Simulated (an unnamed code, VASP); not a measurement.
## One calculation of InSb, two programs

```
In Sb
1.0
     5.85959   -0.01204   -0.10053
    -0.01208    5.90907   -0.01481
    -0.05472   -0.00804    3.25142
In Sb
2 2
Direct
  0.00280 0.00663 0.01018
  0.49080 0.49318 0.98555
  0.99895 0.50471 0.25228
  0.49412 0.99560 0.74500
```

Change from the starting cell: all atoms moved at random (sigma 0.04 Å), cell strained at random (1 %).

Alike in both runs: task single point; functional PBE; k mesh 6 × 6 × 10; occupations gaussian, width 0.1 eV; no spin polarisation.

|  | VASP | unnamed code |
| --- | --- | --- |
| version | VASP 6.6.1 | unnamed code |
| potentials or method | VASP PAW PBE potentials, release 64 (In_d, Sb), cutoff 520 eV | scalar-relativistic, plane waves, PAW |
| valence electrons in the cell | 36 | 56 |

The unnamed code gave:

```
gap on the k mesh at the Fermi level (eV)                     : none
pressure (GPa)                                                : 0.6
traceless stress, the component that is largest in VASP (GPa) : 0.24
rms of the force components (eV/Å)                            : 0.066
```

Q: Estimate VASP's values.

A: gap on the k mesh at the Fermi level (eV): none; pressure (GPa): 0.6; traceless stress, the component that is largest in VASP (GPa): 0.25; rms of the force components (eV/Å): 0.066.

Atom by atom the forces differ by 0.001 eV/Å (rms over components). A gap of «none» marks a metal or a gap that the smearing closes. The functional is the same, so the differences come from potentials, cutoffs and numerics. VASP's potentials hold 36 valence electrons a cell and the unnamed code's 56, so a difference there can come from the potentials and not from the codes.

Spin-orbit coupling is off throughout.

Cost of the runs:

- unnamed code: 60 s of wall time on 1 thread of an Intel Xeon at 2.7 GHz, started by `dft run input.yaml --threads 1 --pin off --max-ram 2560MiB --backend cpu --events-out ev --progress --plain --runs-dir out`.

Each time is that of a single run on a host shared with other jobs, which can slow it. A time includes anything else that the run computed. The unnamed code was a development build.
